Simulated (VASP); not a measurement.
Input of a VASP 6.6.1 run:

The input INCAR:

```
SYSTEM = Cs2KYF6
PREC = Accurate ; ENCUT = 520
EDIFF = 1E-7 ; ISMEAR = -1
SIGMA = 0.05 ; LREAL = Auto
LASPH = .True. ; NELM = 60
ALGO = Normal ; ISIF = 2
LWAVE = .False. ; LCHARG = .False.
NBANDS = 186
```

The input KPOINTS:

```
Automatic mesh
0
Gamma
  1 1 1
  0 0 0
```

POSCAR

```
Cs2KYF6
1.0
    9.4450000000      0.0000000000      0.0000000000
    0.0000000000      9.4450000000      0.0000000000
    0.0000000000      0.0000000000      9.4450000000
K Cs Y F
4 8 4 24
Direct
    0.5191847538      0.5318898888      0.4971095818
    0.0044150344     -0.0007411329      0.4991635786
   -0.0093594494      0.4993223928      0.0208470090
    0.5034621493     -0.0072736898      0.0041926945
    0.2515087348      0.2278560085      0.2333403917
    0.7445738486      0.7627104288      0.7339968237
    0.7770566437      0.7736686077      0.1881312864
    0.2563049232      0.2340074113      0.7384753838
    0.7398305982      0.2335733192      0.7375754367
    0.2031445209      0.7370672313      0.2920487030
    0.2616199047      0.7757543674      0.7354049762
    0.7943779778      0.2255690842      0.2740603494
    0.0072948650     -0.0074113287     -0.0277818952
    0.5054208576      0.5048597141      0.0312122816
    0.4985812599     -0.0037586024      0.4809317099
   -0.0087559555      0.4915404976      0.5195341451
    0.2126733722      0.5332451032      0.5777977766
    0.5205929063      0.2233986236      0.5167496030
    0.7799364743      0.4440656432      0.4741132875
    0.4630809952      0.7885865537      0.5169190048
    0.4172578084      0.4762308100      0.2473478031
    0.5767707782      0.4948438327      0.8214505029
    0.7171731075     -0.0144838539      0.4707464267
   -0.0283006882      0.7087453679      0.4604129169
    0.2669772366      0.0031974590      0.4645844362
    0.0248703017      0.2646585495      0.5222551615
    0.0365060879     -0.0158073055      0.2016728428
    0.0093170990     -0.0161778719      0.7429751191
    0.7030492324      0.4800529381      0.1205611435
    0.0281312864      0.2228480678      0.0262890418
    0.3020328216      0.6138380095      0.0200317628
   -0.0392271043      0.7802435151     -0.0293806247
   -0.0690629963      0.5463102170      0.7469348862
    0.0619481207      0.4817257808      0.2990471149
    0.2265007941      0.0163684489     -0.0635044997
    0.5625516146      0.7197564849     -0.0038750662
    0.7963155109      0.0353308629     -0.0216940180
    0.4310640551      0.2897194283     -0.0027104288
    0.4834303864      0.0141874007      0.7218951826
    0.5087453679      0.0102382213      0.2596823716
```

Potentials or basis: VASP PAW LDA potentials, release 64 (K_sv, Cs_sv, Y_sv, F).

The run is started by

```bash
$ cat potpaw_LDA.64/K_sv/POTCAR potpaw_LDA.64/Cs_sv/POTCAR potpaw_LDA.64/Y_sv/POTCAR potpaw_LDA.64/F/POTCAR > POTCAR
$ mpirun -np 1 vasp_gam > vasp.out
```

(1) What does it give for the pressure?

(2) Predict the largest force.

(3) Estimate the band gap on the k mesh.

## Answers

(1) -0.7 GPa.

(2) 2.566 eV/Å.

(3) 5.33 eV.

Caveat: the k points lie up to 0.67 Å⁻¹ apart; spin-orbit coupling is left out, which moves the levels of the heavy elements; forces of over 1 eV/Å act on the atoms, so gaps and moduli don't describe the material at rest.

The LDA single point behind this (40 atoms in its input) took 3.5 min of wall time on one MPI rank of Intel Xeon Platinum 8559C (Emerald Rapids). The host was shared, so the time is rough.
